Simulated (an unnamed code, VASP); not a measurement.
NaCl: VASP beside the unnamed code

```
CELL_PARAMETERS angstrom
0.00000 2.79406 2.79406
2.79406 0.00000 2.79406
2.79406 2.79406 0.00000
ATOMIC_POSITIONS crystal
Cl 0.50000 0.50000 0.50000
Na 0.00000 0.00000 0.00000
```

Alike in both runs: task relaxation of cell and atoms; functional RPBE; dispersion D3(BJ); k mesh 8 × 8 × 8; occupations fermi-dirac, width 0.05 eV; no spin polarisation.

```csv
,VASP,unnamed code
version,VASP 6.6.1,unnamed code
potentials or method,"VASP PAW PBE potentials, release 64 (Cl, Na_pv), cutoff 600 eV","all-electron LAPW, scalar-relativistic"
```

The unnamed code gave:

| Quantity | Value |
| --- | --- |
| relaxed volume (Å³/atom) | 17.84 |
| relaxed cell length with the largest relative difference (Å) | 3.696 |

What did VASP give for the same quantities?

Relaxed volume (Å³/atom): 17.84; relaxed cell length with the largest relative difference (Å): 3.695.

VASP's potentials were made for PBE, not for RPBE. The unnamed code ran all-electron here, and VASP with PAW potentials.

Noted on VASP's run: the volume moved by over 15 %. Noted on the unnamed code's run: the volume moved by over 15 %.

Cost of the runs:

- unnamed code: 12 s of wall time on 1 thread of an Arm Neoverse V1, started by `dft run input.yaml --threads 1 --pin off --max-ram 3072MiB --backend cpu --events-out ev --progress --plain --runs-dir out`.

Each time is that of a single run on a host shared with other jobs, which can slow it. The unnamed code's time covers its whole relaxation, of 6 steps. The unnamed code was a development build. These times show the scale of the cost.
